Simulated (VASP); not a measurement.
# LiYbN2 (I4_1/amd) in VASP: density of states with PBE

Aim: the density of states of LiYbN2 with PBE.

All numbers are computed with VASP 6.6.1; they aren't measurements. Logs are shortened: lines on timing, memory, paths and dates and some standing lists are left out, and cuts for length are marked.

**1. The cell of the first run**

Symmetry: I4_1/amd, No. 141, tetragonal system. Conventional cell: a = 4.429 Å, b = 4.429 Å, c = 11.141 Å, α = 90.00°, β = 90.00°, γ = 90.00°. Li (site symmetry -4m2) has 4 N at 2.26 Å within 3.0 Å. Yb (site symmetry -4m2) has 6 N at 2.26 to 2.33 Å within 3.0 Å. Within 3.0 Å of N (site symmetry 2mm) lie 2 Li at 2.26 Å and 3 Yb at 2.26 to 2.33 Å and 2 N at 2.90 Å.

**2. Density of states, PBE, collinear spin, antiferromagnetic start**

File POSCAR:

```
LiYbN2
1.0
    0.0000000000      4.4293787000      0.0000000000
    4.4293787000      0.0000000000      0.0000000000
    2.2146888400      2.2146888400     -5.5704412100
Li Yb N
2 2 4
Direct
    0.6250000000      0.3750000000      0.2500000000
    0.3750000000      0.6250000000      0.7500000000
    0.8750000000      0.1250000000      0.7500000000
    0.1250000000      0.8750000000      0.2500000000
    0.3342500000      0.0842500000      0.8315000000
    0.0842500000      0.3342500000      0.3315000000
    0.6657500000      0.9157500000      0.1685000000
    0.9157500000      0.6657500000      0.6685000000
```

File INCAR.step1:

```
PREC     = Accurate       # precision mode
ENCUT    = 520            # plane-wave cutoff, eV
EDIFF    = 1E-6           # SCF threshold, eV
ISMEAR   = 0              # smearing method
SIGMA    = 0.0592         # smearing width, eV
LREAL    = F              # projectors in reciprocal space
LASPH    = T              # aspherical terms in the spheres
NELM     = 150            # most SCF steps
ALGO     = Normal         # electronic algorithm
ISIF     = 2              # what is computed and relaxed
LWAVE    = F              # write WAVECAR
LCHARG   = T              # write CHGCAR
ISPIN    = 2              # spin polarisation
MAGMOM   = 0 0 1 -1 0 0 0 0 # initial moments
LMAXMIX  = 6              # l up to which the mixer works
GGA      = PE             # functional
NBANDS   = 51             # bands
```

File KPOINTS.step1:

```
regular mesh
0
Gamma
  5 5 5
```

File INCAR.step2:

```
PREC     = Accurate       # precision mode
ENCUT    = 520            # plane-wave cutoff, eV
EDIFF    = 1E-6           # SCF threshold, eV
ISMEAR   = -5             # smearing method
SIGMA    = 0.0592         # smearing width, eV
LREAL    = F              # projectors in reciprocal space
LASPH    = T              # aspherical terms in the spheres
NELM     = 150            # most SCF steps
ALGO     = Normal         # electronic algorithm
ISIF     = 2              # what is computed and relaxed
LWAVE    = F              # write WAVECAR
LCHARG   = F              # write CHGCAR
ISPIN    = 2              # spin polarisation
MAGMOM   = 0 0 1 -1 0 0 0 0 # initial moments
LORBIT   = 10             # projections on sites
LMAXMIX  = 6              # l up to which the mixer works
GGA      = PE             # functional
NBANDS   = 51             # bands
NEDOS    = 1001           # points of the DOS
ICHARG   = 11             # starting density
```

File KPOINTS.step2:

```
regular mesh
0
Gamma
  8 8 8
```

Potentials or basis: VASP PAW PBE potentials, release 64 (Li_sv, Yb, N).

Started as:

```
$ cat potpaw_PBE.64/Li_sv/POTCAR potpaw_PBE.64/Yb/POTCAR potpaw_PBE.64/N/POTCAR > POTCAR
$ cp INCAR.step1 INCAR
$ cp KPOINTS.step1 KPOINTS
$ mpirun -np 1 vasp_std > vasp.out
$ cp INCAR.step2 INCAR
$ cp KPOINTS.step2 KPOINTS
$ mpirun -np 1 vasp_std > vasp.out
```

OUTCAR:

```text
PREC = Accurate
   ENCUT = 520
   EDIFF = 1E-6
   ISMEAR = -5
   LREAL = F
   LASPH = T
   NELM = 150
   ISIF = 2
   ISPIN = 2
   LORBIT = 10
   GGA = PE
   ICHARG = 11

 ion  position               nearest neighbor table
   1  0.625  0.375  0.250-   4 3.13   4 3.13   4 3.13   4 3.13
   2  0.375  0.625  0.750-   3 3.13   3 3.13   3 3.13   3 3.13
   3  0.875  0.125  0.750-   5 2.26   8 2.26   8 2.26   5 2.26   6 2.33   7 2.33   2 3.13   2 3.13
                             2 3.13   2 3.13   4 3.56   4 3.56   4 3.56   4 3.56
   4  0.125  0.875  0.250-   6 2.26   7 2.26   7 2.26   6 2.26   8 2.33   5 2.33   1 3.13   1 3.13
                             1 3.13   1 3.13   3 3.56   3 3.56   3 3.56   3 3.56
   5  0.334  0.084  0.831-   3 2.26   3 2.26   4 2.33
   6  0.084  0.334  0.331-   4 2.26   4 2.26   3 2.33
   7  0.666  0.916  0.169-   4 2.26   4 2.26   3 2.33
   8  0.916  0.666  0.669-   3 2.26   3 2.26   4 2.33

  LATTYP: Found a body centered tetragonal cell.
 ALAT       =     4.4293787000
 C/A-ratio  =     2.5152246341

  Lattice vectors:

 A1 = (  -2.2146888400,   2.2146898600,   5.5704412100)
 A2 = (   2.2146898600,  -2.2146888400,   5.5704412100)
 A3 = (   2.2146888400,   2.2146888400,  -5.5704412100)

Analysis of symmetry for initial positions (statically):
=====================================================================
 Subroutine PRICEL returns:
 Original cell was already a primitive cell.

 Routine SETGRP: Setting up the symmetry group for a
 body centered tetragonal supercell.

 Subroutine GETGRP returns: Found 16 space group operations
 (whereof  4 operations were pure point group operations)
 out of a pool of 16 trial point group operations.

The static configuration has the point symmetry C_2h.
 The point group associated with its full space group is D_4h.

Analysis of symmetry for dynamics (positions and initial velocities):
=====================================================================
 Subroutine PRICEL returns:
 Original cell was already a primitive cell.

 Routine SETGRP: Setting up the symmetry group for a
 body centered tetragonal supercell.

 Subroutine GETGRP returns: Found 16 space group operations
 (whereof  4 operations were pure point group operations)
 out of a pool of 16 trial point group operations.

The dynamic configuration has the point symmetry C_2h.
 The point group associated with its full space group is D_4h.

Analysis of structural, dynamic, and magnetic symmetry:
=====================================================================
 Subroutine PRICEL returns:
 Original cell was already a primitive cell.

 Routine SETGRP: Setting up the symmetry group for a
 body centered tetragonal supercell.

 Subroutine GETGRP returns: Found 16 space group operations
 (whereof  4 operations were pure point group operations)
 out of a pool of 16 trial point group operations.

The overall configuration has the point symmetry C_2h.
 The point group associated with its full space group is D_4h.

 Subroutine INISYM returns: Found 16 space group operations
 (whereof  4 operations are pure point group operations),
 and found     1 'primitive' translations

----------------------------------------------------------------------------------------

                                     Primitive cell

  volume of cell :     109.2887

  direct lattice vectors                    reciprocal lattice vectors
     0.000000000  4.429378700  0.000000000     0.000000000  0.225765298  0.089759476
     4.429378700  0.000000000  0.000000000     0.225765298  0.000000000  0.089759476
     2.214688840  2.214688840 -5.570441210     0.000000000  0.000000000 -0.179518994

  length of vectors
     4.429378700  4.429378700  6.390579676     0.242954179  0.242954179  0.179518994

  position of ions in fractional coordinates (direct lattice)
     0.625000000  0.375000000  0.250000000
     0.375000000  0.625000000  0.750000000
     0.875000000  0.125000000  0.750000000
     0.125000000  0.875000000  0.250000000
     0.334250000  0.084250000  0.831500000
     0.084250000  0.334250000  0.331500000
     0.665750000  0.915750000  0.168500000
[... 74 lines left out ...]
   NGX,Y,Z   is equivalent  to a cutoff of  13.51, 13.51, 12.49 a.u.
   NGXF,Y,Z  is equivalent  to a cutoff of  27.02, 27.02, 24.97 a.u.
 SYSTEM =  unknown system
   PREC   = accura    normal or accurate (medium, high low for compatibility)
   ISTART =      0    job   : 0-new  1-cont  2-samecut
   ICHARG =     11    charge: 1-file 2-atom 10-const
   ISPIN  =      2    spin polarized calculation?
   LNONCOLLINEAR =      F non collinear calculations
   LSORBIT =      F    spin-orbit coupling
   LASPH  =      T    aspherical Exc in radial PAW
   ENCUT  =  520.0 eV  38.22 Ry    6.18 a.u.   8.24  8.24 11.88*2*pi/ulx,y,z
   NELM   =    150;   NELMIN=  2; NELMDL=  0     # of ELM steps
   EDIFF  = 0.1E-05   stopping-criterion for ELM
   LREAL  =      F    real-space projection
   EDIFFG = 0.1E-04   stopping-criterion for IOM
   NSW    =      0    number of steps for IOM
   IBRION =     -1    ionic relax: 0-MD 1-quasi-New 2-CG
   NFREE  =      0    steps in history (QN), initial steepest desc. (CG)
   ISIF   =      2    stress and relaxation
   ISYM   =      2    0-nonsym 1-usesym 2-fastsym
   POTIM  = 0.5000    time-step for ionic-motion
   TEBEG  =    0.0;   TEEND  =   0.0 temperature during run
   PSTRESS=    0.0 pullay stress
   NELECT =      74.0000    total number of electrons
   NUPDOWN=      -1.0000    fix difference up-down
   EMIN   =  10.00;   EMAX   =-10.00  energy-range for DOS
   EFERMI =   0.00;   METHOD = LEGACY
   ISMEAR =    -5;   SIGMA  =   0.06  broadening in eV -4-tet -1-fermi 0-gaus
   EFERMI_NEDOS =   21; number of points for ismear=-14 and -15
   IALGO  =     38    algorithm
   IMIX   =      4    mixing-type and parameters
     AMIX     =   0.40;   BMIX     =  1.00
     AMIX_MAG =   1.60;   BMIX_MAG =  1.00
  volume/ion in A,a.u.               =      13.66        92.19
  Fermi-wavevector in a.u.,A,eV,Ry     =   1.437563  2.716601 28.117643  2.066588
  Thomas-Fermi vector in A             =   2.556627
   LORBIT       =     10    0 simple, 1 ext, 2 COOP (PROOUT), +10 PAW based schemes
   GGA     = PE    functional components
   LHFCALC =     F    Hartree Fock is set to
   AEXX    =    0.0000 exact exchange contribution
   IVDW    =     0    specifies the selected vdW correction
   LEPSILON=     F    determine dielectric tensor
   LRPA    =     F    only Hartree local field effects (RPA)
 spin polarized calculation
 Fermi weights with tetrahedron method with Bloechl corrections
  energy-cutoff  :      520.00
  volume of cell :      109.29
 maximum number of plane-waves:      2960
 NGX is ok and might be reduce to    36

 number of electron      74.0000016 magnetization       0.0000000

 Free energy of the ion-electron system (eV)
  ---------------------------------------------------
  ext. energy  EPLUGINS =         0.00000000
  ---------------------------------------------------
  free energy    TOTEN  =       -46.18840416 eV

  energy without entropy =      -46.18840416  energy(sigma->0) =      -46.18840416

 E-fermi :   1.1555     XC(G=0): -10.2614

 val. band max:        1.1683528445   @ k =  -0.1250   0.1250   0.0000
 cond. band min:       1.1447728972   @ k =   0.3750   0.2500  -0.0000
 fundamental gap:     -0.0235799473
 Fermi energy:         1.1554618025

 spin component 1

 k-point     1 :       0.0000    0.0000    0.0000
  band No.  band energies     occupation
      1     -49.4381      1.00000
      2     -49.4159      1.00000
      3     -43.1411      1.00000
      4     -43.1391      1.00000
      5     -21.7689      1.00000
      6     -21.5820      1.00000
[... 1237 lines left out ...]
     48       9.1355      0.00000
     49       9.9805      0.00000

 [... further k-points ...]

 spin component 2

 k-point     1 :       0.0000    0.0000    0.0000
  band No.  band energies     occupation
      1     -49.4381      1.00000
      2     -49.4159      1.00000
      3     -43.1411      1.00000
      4     -43.1391      1.00000
      5     -21.7689      1.00000
      6     -21.5820      1.00000
[... 1237 lines left out ...]
     48       9.1355      0.00000
     49       9.9801      0.00000

 [... further k-points ...]

 [bands above 49 left out]

------------------------ aborting loop because EDIFF is reached ----------------------------------------

  FORCE on cell =-STRESS in cart. coord.  units (eV):
  Direction    XX          YY          ZZ          XY          YZ          ZX
  --------------------------------------------------------------------------------------
  -------------------------------------------------------------------------------------
  Total       -6.3950201     -6.3950201     -6.0633632     -0.0000000     -0.0000006     -0.0000006
  in kB      -93.7512951    -93.7512951    -88.8891889     -0.0000000     -0.0000081     -0.0000081
  external PRESSURE =     -92.1305930 kB  Pullay stress =       0.0000000 kB

 VOLUME and BASIS-vectors are now :
 -----------------------------------------------------------------------------
  energy-cutoff  :      520.00
  volume of cell :      109.29
      direct lattice vectors                 reciprocal lattice vectors
     0.000000000  4.429378700  0.000000000     0.000000000  0.225765298  0.089759476
     4.429378700  0.000000000  0.000000000     0.225765298  0.000000000  0.089759476
     2.214688840  2.214688840 -5.570441210     0.000000000  0.000000000 -0.179518994

 POSITION                                       TOTAL-FORCE (eV/Angst)
 -----------------------------------------------------------------------------------
      2.21469      3.32203     -1.39261         0.000000     -0.000000      0.000000
      4.42938      3.32203     -4.17783         0.000000     -0.000000      0.000000
      2.21469      5.53672     -4.17783        -0.000000     -0.000000      0.000000
      4.42938      1.10734     -1.39261        -0.000000      0.000000      0.000000
      2.21469      3.32203     -4.63182         0.000000      0.000000      0.068025
      2.21469      1.10734     -1.84660         0.000000      0.000000      0.068025
      4.42938      3.32203     -0.93862        -0.000000     -0.000000     -0.068025
      4.42938      5.53672     -3.72384        -0.000000     -0.000000     -0.068025
 -----------------------------------------------------------------------------------
    total drift:                                0.000000      0.000000      0.000000

  FREE ENERGIE OF THE ION-ELECTRON SYSTEM (eV)
  ---------------------------------------------------
  free  energy   TOTEN  =       -46.1884041577 eV

  energy  without entropy=      -46.1884041577  energy(sigma->0) =      -46.18840416

 total charge

# of ion       s       p       d       f       tot
--------------------------------------------------
    1        2.016   0.049   0.000   0.000   2.065
    2        2.016   0.049   0.000   0.000   2.065
    3        2.176   6.119   0.733  13.241  22.268
    4        2.176   6.119   0.733  13.241  22.268
    5        1.288   2.269   0.000   0.000   3.557
    6        1.288   2.269   0.000   0.000   3.557
    7        1.288   2.269   0.000   0.000   3.557
    8        1.288   2.269   0.000   0.000   3.557
--------------------------------------------------
tot         13.534  21.411   1.465  26.482  62.892

 magnetization (x)

# of ion       s       p       d       f       tot
--------------------------------------------------
    1        0.000   0.000   0.000   0.000   0.000
    2       -0.000  -0.000   0.000   0.000  -0.000
    3       -0.000  -0.000  -0.000   0.002   0.002
    4        0.000   0.000   0.000  -0.002  -0.002
    5        0.000   0.002   0.000   0.000   0.003
    6       -0.000  -0.002   0.000   0.000  -0.003
    7       -0.000  -0.002   0.000   0.000  -0.003
    8        0.000   0.002   0.000   0.000   0.003
--------------------------------------------------
tot          0.000   0.000   0.000   0.000   0.000
```

Wall time 17 min (1 thread of Intel Xeon 6975P-C (Granite Rapids), shared host); peak memory 0.61 GiB.

What came out:

- Net moment: 0.00 μB per cell
- Valence electrons inside the program's atomic spheres: Li 2.06; Yb 22.27; N 3.56

Levels at points of the mesh, in eV from the Fermi level:
Spin up:
| k point | band 34 | band 35 | band 36 | band 37 | band 38 | band 39 | band 40 | band 41 |
| --- | --- | --- | --- | --- | --- | --- | --- | --- |
| (0.00, 0.00, 0.00) | -0.69 | -0.52 | 0.15 | 0.15 | 0.63 | 0.93 | 0.93 | 4.52 |
| (0.50, 0.00, 0.00) | -0.68 | -0.60 | -0.33 | -0.29 | -0.11 | 0.49 | 0.82 | 5.60 |
| (0.50, 0.50, 0.00) | -0.71 | -0.60 | -0.60 | -0.40 | -0.40 | 0.44 | 0.44 | 5.91 |
| (0.00, 0.00, 0.50) | -0.45 | -0.27 | -0.27 | 0.10 | 0.10 | 0.99 | 0.99 | 5.51 |
Spin down:
```tsv
k point	band 34	band 35	band 36	band 37	band 38	band 39	band 40	band 41
(0.00, 0.00, 0.00)	-0.69	-0.52	0.15	0.15	0.63	0.93	0.93	4.52
(0.50, 0.00, 0.00)	-0.68	-0.60	-0.33	-0.29	-0.11	0.49	0.82	5.60
(0.50, 0.50, 0.00)	-0.71	-0.60	-0.60	-0.40	-0.40	0.44	0.44	5.91
(0.00, 0.00, 0.50)	-0.45	-0.27	-0.27	0.10	0.10	0.99	0.99	5.51
```

Caveat: the cutoff is under 1.25 times the usual one of these potentials, so pressure, stress and relaxed cells hold a basis-set (Pulay) error; spin-orbit coupling is left out, which moves the levels of the heavy elements; without U or exact exchange the f levels are misplaced, which can close gaps and shift moments and volumes; tetrahedron occupations give inexact forces and stress in metals.
